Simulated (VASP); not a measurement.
# Ta (Fm-3m) in VASP: notebook

The runs below take Ta through single point, relaxation of cell and atoms, with PBE.

Program: VASP 6.6.1. These are calculated values, not measurements. Logs are shortened: lines on timing, memory, paths and dates and some standing lists are left out, and cuts for length are marked.

### Step 1. The cell of the first run

The structure is cubic, space group Fm-3m (No. 225). The conventional cell has a = 4.220 Å, b = 4.220 Å, c = 4.220 Å, α = 90.00°, β = 90.00°, γ = 90.00°. Within 3.9 Å of Ta (site symmetry m-3m) lie 12 Ta at 2.98 Å.

This isn't the form of Ta at room conditions, which is bcc.

### Step 2. Single point, PBE

INCAR

```
SYSTEM = Ta
  PREC = Accurate
  ENCUT = 500
  EDIFF = 1E-6
  ISMEAR = 1
  SIGMA = 0.05
  LREAL = .False.
  LASPH = .True.
  NELM = 120
  ALGO = Normal
  ISIF = 2
  LWAVE = .False.
  LCHARG = .False.
  GGA = PE
  NBANDS = 30
  GGA_COMPAT = .False.
```

KPOINTS

```
regular mesh
0
Gamma
  5 5 5
  0 0 0
```

POSCAR

```
Ta
1.0
    4.2204561495      0.0000000000      0.0000000000
    0.0000000000      4.2204561495      0.0000000000
    0.0000000000      0.0000000000      4.2204561495
Ta
4
Direct
    0.0000000000      0.0000000000      0.0000000000
    0.0000000000      0.5000000000      0.5000000000
    0.5000000000      0.0000000000      0.5000000000
    0.5000000000      0.5000000000      0.0000000000
```

Potentials or basis: VASP PAW PBE potentials, release 64 (Ta_pv).

Launch:

```console
$ cat potpaw_PBE.64/Ta_pv/POTCAR > POTCAR
$ mpirun -np 1 vasp_std > vasp.out
```

OUTCAR:

```text
SYSTEM = Ta
   PREC = Accurate
   ENCUT = 500
   EDIFF = 1E-6
   ISMEAR = 1
   LREAL = .False.
   LASPH = .True.
   NELM = 120
   ISIF = 2
   GGA = PE

 ion  position               nearest neighbor table
   1  0.000  0.000  0.000-   2 2.98   3 2.98   4 2.98   2 2.98   3 2.98   2 2.98   4 2.98   2 2.98
                             3 2.98   4 2.98   3 2.98   4 2.98
   2  0.000  0.500  0.500-   1 2.98   3 2.98   4 2.98   1 2.98   4 2.98   1 2.98   3 2.98   1 2.98
                             3 2.98   4 2.98   4 2.98   3 2.98
   3  0.500  0.000  0.500-   1 2.98   2 2.98   4 2.98   1 2.98   4 2.98   2 2.98   4 2.98   4 2.98
                             1 2.98   2 2.98   1 2.98   2 2.98
   4  0.500  0.500  0.000-   1 2.98   2 2.98   3 2.98   2 2.98   3 2.98   1 2.98   3 2.98   3 2.98
                             1 2.98   2 2.98   2 2.98   1 2.98

  LATTYP: Found a simple cubic cell.
 ALAT       =     4.2204561495

  Lattice vectors:

 A1 = (   4.2204561495,   0.0000000000,   0.0000000000)
 A2 = (   0.0000000000,   4.2204561495,   0.0000000000)
 A3 = (   0.0000000000,   0.0000000000,   4.2204561495)

Analysis of symmetry for initial positions (statically):
=====================================================================
 Subroutine PRICEL returns following result:

  LATTYP: Found a face centered cubic cell.
 ALAT       =     4.2204561495

  Lattice vectors:

 A1 = (   2.1102280748,  -2.1102280748,   0.0000000000)
 A2 = (   2.1102280748,   0.0000000000,   2.1102280747)
 A3 = (   0.0000000000,  -2.1102280748,   2.1102280748)

   4 primitive cells build up your supercell.

 Routine SETGRP: Setting up the symmetry group for a
 simple cubic supercell.

 Subroutine GETGRP returns: Found 48 space group operations
 (whereof 48 operations were pure point group operations)
 out of a pool of 48 trial point group operations.

The static configuration has the point symmetry O_h .

Analysis of symmetry for dynamics (positions and initial velocities):
=====================================================================
 Subroutine PRICEL returns following result:

  LATTYP: Found a face centered cubic cell.
 ALAT       =     4.2204561495

  Lattice vectors:

 A1 = (   2.1102280748,  -2.1102280748,   0.0000000000)
 A2 = (   2.1102280748,   0.0000000000,   2.1102280747)
 A3 = (   0.0000000000,  -2.1102280748,   2.1102280748)

   4 primitive cells build up your supercell.

 Routine SETGRP: Setting up the symmetry group for a
 simple cubic supercell.

 Subroutine GETGRP returns: Found 48 space group operations
 (whereof 48 operations were pure point group operations)
 out of a pool of 48 trial point group operations.

The dynamic configuration has the point symmetry O_h .

 Subroutine INISYM returns: Found 48 space group operations
 (whereof 48 operations are pure point group operations),
 and found     4 'primitive' translations

----------------------------------------------------------------------------------------

                                     Primitive cell

  volume of cell :      18.7940

  direct lattice vectors                    reciprocal lattice vectors
     2.110228075 -2.110228075  0.000000000     0.236941213 -0.236941213 -0.236941213
     2.110228075  0.000000000  2.110228075     0.236941213  0.236941213  0.236941213
     0.000000000 -2.110228075  2.110228075    -0.236941213 -0.236941213  0.236941213

  length of vectors
     2.984313163  2.984313163  2.984313163     0.410394220  0.410394220  0.410394220

  position of ions in fractional coordinates (direct lattice)
     0.000000000  0.000000000  0.000000000

  ion indices of the primitive-cell ions
   primitive index   ion index
                 1           1

----------------------------------------------------------------------------------------

 KPOINTS: regular mesh

Automatic generation of k-mesh.
 Grid dimensions read from file:
 generate k-points for:    5    5    5

 Generating k-lattice:

  Cartesian coordinates                     Fractional coordinates (reciprocal lattice)
     0.047388243  0.000000000  0.000000000     0.200000000  0.000000000  0.000000000
     0.000000000  0.047388243  0.000000000     0.000000000  0.200000000  0.000000000
     0.000000000  0.000000000  0.047388243     0.000000000  0.000000000  0.200000000

  Length of vectors
     0.047388243  0.047388243  0.047388243

  Shift w.r.t. Gamma in fractional coordinates (k-lattice)
     0.000000000  0.000000000  0.000000000

 Subroutine IBZKPT returns following result:
 ===========================================

 Found     10 irreducible k-points:

 Following reciprocal coordinates:
            Coordinates               Weight
  0.000000  0.000000  0.000000      1.000000
  0.200000  0.000000  0.000000      6.000000
  0.400000  0.000000  0.000000      6.000000
  0.200000  0.200000  0.000000     12.000000
  0.400000  0.200000  0.000000     24.000000
  0.400000  0.400000  0.000000     12.000000
  0.200000  0.200000  0.200000      8.000000
  0.400000  0.200000  0.200000     24.000000
  0.400000  0.400000  0.200000     24.000000
  0.400000  0.400000  0.400000      8.000000
   k-points           NKPTS =     10   k-points in BZ     NKDIM =     10   number of bands    NBANDS=     30
   number of dos      NEDOS =    301   number of ions     NIONS =      4
   total plane-waves  NPLWV =  32768
   dimension x,y,z NGX =    32 NGY =   32 NGZ =   32
   dimension x,y,z NGXF=    64 NGYF=   64 NGZF=   64
   ions per type =               4
   NGX,Y,Z   is equivalent  to a cutoff of  12.60, 12.60, 12.60 a.u.
   NGXF,Y,Z  is equivalent  to a cutoff of  25.21, 25.21, 25.21 a.u.
 SYSTEM =  Ta
   PREC   = accura    normal or accurate (medium, high low for compatibility)
   ISTART =      0    job   : 0-new  1-cont  2-samecut
   ICHARG =      2    charge: 1-file 2-atom 10-const
   ISPIN  =      1    spin polarized calculation?
   LNONCOLLINEAR =      F non collinear calculations
   LSORBIT =      F    spin-orbit coupling
   LASPH  =      T    aspherical Exc in radial PAW
   ENCUT  =  500.0 eV  36.75 Ry    6.06 a.u.   7.69  7.69  7.69*2*pi/ulx,y,z
   NELM   =    120;   NELMIN=  2; NELMDL= -5     # of ELM steps
   EDIFF  = 0.1E-05   stopping-criterion for ELM
   LREAL  =      F    real-space projection
   EDIFFG = 0.1E-04   stopping-criterion for IOM
   NSW    =      0    number of steps for IOM
   IBRION =     -1    ionic relax: 0-MD 1-quasi-New 2-CG
   NFREE  =      0    steps in history (QN), initial steepest desc. (CG)
   ISIF   =      2    stress and relaxation
   ISYM   =      2    0-nonsym 1-usesym 2-fastsym
   POTIM  = 0.5000    time-step for ionic-motion
   TEBEG  =    0.0;   TEEND  =   0.0 temperature during run
   PSTRESS=    0.0 pullay stress
   NELECT =      44.0000    total number of electrons
   NUPDOWN=      -1.0000    fix difference up-down
   EMIN   =  10.00;   EMAX   =-10.00  energy-range for DOS
   EFERMI =   0.00;   METHOD = LEGACY
   ISMEAR =     1;   SIGMA  =   0.05  broadening in eV -4-tet -1-fermi 0-gaus
   EFERMI_NEDOS =   21; number of points for ismear=-14 and -15
   IALGO  =     38    algorithm
   IMIX   =      4    mixing-type and parameters
     AMIX     =   0.40;   BMIX     =  1.00
     AMIX_MAG =   1.60;   BMIX_MAG =  1.00
  volume/ion in A,a.u.               =      18.79       126.83
  Fermi-wavevector in a.u.,A,eV,Ry     =   1.369408  2.587807 25.514726  1.875279
  Thomas-Fermi vector in A             =   2.495286
   LORBIT       =      0    0 simple, 1 ext, 2 COOP (PROOUT), +10 PAW based schemes
   GGA     = PE    functional components
   LHFCALC =     F    Hartree Fock is set to
   AEXX    =    0.0000 exact exchange contribution
   IVDW    =     0    specifies the selected vdW correction
   LEPSILON=     F    determine dielectric tensor
   LRPA    =     F    only Hartree local field effects (RPA)
 non-spin polarized calculation
 Methfessel and Paxton  Order N= 1 SIGMA  =   0.05
  energy-cutoff  :      500.00
  volume of cell :       75.18
 maximum number of plane-waves:      1935
 NGX is ok and might be reduce to    32

 number of electron      43.9999989 magnetization

 Free energy of the ion-electron system (eV)
  ---------------------------------------------------
  ext. energy  EPLUGINS =         0.00000000
  ---------------------------------------------------
  free energy    TOTEN  =       -46.34525893 eV

  energy without entropy =      -46.34560059  energy(sigma->0) =      -46.34537282

 E-fermi :   5.4320     XC(G=0): -12.4040

 val. band max:        5.4318943352   @ k =   0.2000   0.0000   0.0000
 cond. band min:       5.5020554638   @ k =   0.4000   0.4000   0.0000
 fundamental gap:      0.0701611286
 Fermi energy:         5.4319697252

 k-point     1 :       0.0000    0.0000    0.0000
  band No.  band energies     occupation
      1     -29.0545      2.00000
      2     -29.0545      2.00000
      3     -29.0545      2.00000
      4     -28.4722      2.00000
      5     -28.4722      2.00000
      6     -28.4722      2.00000
[... 22 lines left out ...]
     29      11.2776      0.00000
     30      11.2776      0.00000

 k-point     2 :       0.2000    0.0000    0.0000
  band No.  band energies     occupation
      1     -29.0011      2.00000
      2     -29.0011      2.00000
      3     -28.9733      2.00000
      4     -28.5301      2.00000
      5     -28.5301      2.00000
      6     -28.4772      2.00000
[... 22 lines left out ...]
     29       9.9874      0.00000
     30      10.6762      0.00000

 k-point     3 :       0.4000    0.0000    0.0000
  band No.  band energies     occupation
      1     -28.8592      2.00000
      2     -28.8592      2.00000
      3     -28.7524      2.00000
      4     -28.6794      2.00000
      5     -28.6794      2.00000
      6     -28.4854      2.00000
[... 22 lines left out ...]
     29       8.7526      0.00000
     30       8.7526      0.00000

 k-point     4 :       0.2000    0.2000    0.0000
  band No.  band energies     occupation
      1     -28.9494      2.00000
      2     -28.9472      2.00000
      3     -28.9472      2.00000
      4     -28.6291      2.00000
      5     -28.4940      2.00000
      6     -28.4940      2.00000
[... 22 lines left out ...]
     29       9.6868      0.00000
     30       9.6868      0.00000

 k-point     5 :       0.4000    0.2000    0.0000
  band No.  band energies     occupation
      1     -28.8729      2.00000
      2     -28.8121      2.00000
      3     -28.7925      2.00000
      4     -28.7605      2.00000
      5     -28.6382      2.00000
      6     -28.5686      2.00000
[... 22 lines left out ...]
     29       8.4956      0.00000
     30       8.7839      0.00000

 k-point     6 :       0.4000    0.4000    0.0000
  band No.  band energies     occupation
      1     -28.8472      2.00000
      2     -28.8472      2.00000
      3     -28.8417      2.00000
      4     -28.7354      2.00000
      5     -28.6870      2.00000
      6     -28.5292      2.00000
[... 22 lines left out ...]
     29       7.7513      0.00000
     30       8.9660      0.00000

 k-point     7 :       0.2000    0.2000    0.2000
  band No.  band energies     occupation
      1     -28.9407      2.00000
      2     -28.9407      2.00000
      3     -28.9407      2.00000
      4     -28.5419      2.00000
      5     -28.5419      2.00000
      6     -28.5419      2.00000
[... 22 lines left out ...]
     29       8.7336      0.00000
     30       8.7336      0.00000

 k-point     8 :       0.4000    0.2000    0.2000
  band No.  band energies     occupation
      1     -28.9310      2.00000
      2     -28.9310      2.00000
      3     -28.8618      2.00000
      4     -28.6890      2.00000
      5     -28.5864      2.00000
      6     -28.5864      2.00000
[... 22 lines left out ...]
     29       8.6612      0.00000
     30       9.9238      0.00000

 k-point     9 :       0.4000    0.4000    0.2000
  band No.  band energies     occupation
      1     -28.9873      2.00000
      2     -28.9601      2.00000
      3     -28.9601      2.00000
      4     -28.8650      2.00000
      5     -28.4999      2.00000
      6     -28.4145      2.00000
[... 22 lines left out ...]
     29       9.1209      0.00000
     30      10.1675      0.00000

 k-point    10 :       0.4000    0.4000    0.4000
  band No.  band energies     occupation
      1     -29.0779      2.00000
      2     -29.0779      2.00000
      3     -29.0779      2.00000
      4     -29.0278      2.00000
      5     -28.3038      2.00000
      6     -28.3038      2.00000
[... 22 lines left out ...]
     29      10.6871      0.00000
     30      10.6871      0.00000

------------------------ aborting loop because EDIFF is reached ----------------------------------------

  FORCE on cell =-STRESS in cart. coord.  units (eV):
  Direction    XX          YY          ZZ          XY          YZ          ZX
  --------------------------------------------------------------------------------------
  -------------------------------------------------------------------------------------
  Total        0.0373935      0.0373935      0.0373935      0.0000000      0.0000000     -0.0000000
  in kB        0.7969451      0.7969451      0.7969451      0.0000000      0.0000000     -0.0000000
  external PRESSURE =       0.7969451 kB  Pullay stress =       0.0000000 kB

 VOLUME and BASIS-vectors are now :
 -----------------------------------------------------------------------------
  energy-cutoff  :      500.00
  volume of cell :       75.18
      direct lattice vectors                 reciprocal lattice vectors
     4.220456150  0.000000000  0.000000000     0.236941213  0.000000000  0.000000000
     0.000000000  4.220456150  0.000000000     0.000000000  0.236941213  0.000000000
     0.000000000  0.000000000  4.220456150     0.000000000  0.000000000  0.236941213

 POSITION                                       TOTAL-FORCE (eV/Angst)
 -----------------------------------------------------------------------------------
      0.00000      0.00000      0.00000         0.000000      0.000000      0.000000
      0.00000      2.11023      2.11023         0.000000      0.000000     -0.000000
      2.11023      0.00000      2.11023        -0.000000      0.000000     -0.000000
      2.11023      2.11023      0.00000        -0.000000     -0.000000     -0.000000
 -----------------------------------------------------------------------------------
    total drift:                                0.000000     -0.000000     -0.000000

  FREE ENERGIE OF THE ION-ELECTRON SYSTEM (eV)
  ---------------------------------------------------
  free  energy   TOTEN  =       -46.3452589331 eV

  energy  without entropy=      -46.3456005944  energy(sigma->0) =      -46.34537282
```

Run time: 12 s. Hardware: 1 thread of Intel Xeon (Emerald Rapids), shared host; peak memory 0.17 GiB.

Results:

```yaml
Free_energy: -46.3453 eV
Pressure: 0.1 GPa
Band_gap_on_the_k_mesh: zero (bands 22 and 23 overlap by 1.57 eV)
```

Caveat: spin-orbit coupling is left out, which moves the levels of the heavy elements.

### Step 3. Relaxation of cell and atoms, PBE

This run uses another cell than the first one, of 18.00 Å³/atom.

INCAR

```
SYSTEM = Ta
ALGO = Normal
EDIFF = 1E-7
EDIFFG = -0.02
ENCUT = 500
GGA = PE
GGA_COMPAT = .False.
IBRION = 2
ISIF = 3
ISMEAR = 1
LASPH = .True.
LCHARG = .False.
LREAL = .False.
LWAVE = .False.
NELM = 120
NELMIN = 4
NSW = 80
PREC = Accurate
SIGMA = 0.05
```

KPOINTS

```
k-points
0
Gamma
  5 5 5
  0 0 0
```

POSCAR

```
Ta
1.0
    4.1600000000      0.0000000000      0.0000000000
    0.0000000000      4.1600000000      0.0000000000
    0.0000000000      0.0000000000      4.1600000000
Ta
4
Direct
    0.0000000000      0.0000000000      0.0000000000
    0.0000000000      0.5000000000      0.5000000000
    0.5000000000      0.0000000000      0.5000000000
    0.5000000000      0.5000000000      0.0000000000
```

Potentials or basis: VASP PAW PBE potentials, release 64 (Ta_pv).

Launch:

```console
$ cat potpaw_PBE.64/Ta_pv/POTCAR > POTCAR
$ mpirun -np 1 vasp_std > vasp.out
```

It took 1.8 min on 1 thread of Intel Xeon (Emerald Rapids), shared host; peak memory 0.17 GiB.

Results (log left out):

```
Free energy                           : -46.3440 eV
Relaxed volume                        : 18.80 Å³/atom
Relaxed cell                          : a = 4.221 Å, b = 4.221 Å, c = 4.221 Å, α = 90.00°, β = 90.00°, γ = 90.00°
Space group after relaxing (to 0.1 Å) : Fm-3m (No. 225)
Energy gained by relaxing             : 22.1 meV/atom
Ionic steps                           : 4
Pressure after relaxing               : 0.0 GPa
Band gap on the k mesh                : zero (bands 22 and 23 overlap by 1.57 eV)
```

The path:
| step | energy change (eV) | largest force (eV/Å) | pressure (GPa) | volume (Å³) |
| --- | --- | --- | --- | --- |
| 1 | 0.0000 | 0.0000 | 9.04 | 71.99 |
| 2 | 0.3391 | 0.0000 | -15.88 | 83.10 |
| 3 | -0.0883 | 0.0000 | -0.24 | 75.30 |
| 4 | -0.0884 | 0.0000 | 0.00 | 75.21 |

Final structure:
```
Ta
1.0
     4.22100    0.00000    0.00000
     0.00000    4.22100    0.00000
     0.00000    0.00000    4.22100
Ta
4
Direct
  0.00000 0.00000 0.00000
  0.00000 0.50000 0.50000
  0.50000 0.00000 0.50000
  0.50000 0.50000 0.00000
```

Levels at points of the mesh, in eV from the Fermi level:
| k point | band 18 | band 19 | band 20 | band 21 | band 22 | band 23 | band 24 | band 25 |
| --- | --- | --- | --- | --- | --- | --- | --- | --- |
| (0.00, 0.00, 0.00) | -3.24 | -3.24 | 0.54 | 0.54 | 0.54 | 2.97 | 2.97 | 2.97 |

Caveat: spin-orbit coupling is left out, which moves the levels of the heavy elements.

The gap in the log of VASP goes by the Fermi energy; the results here count the filled bands.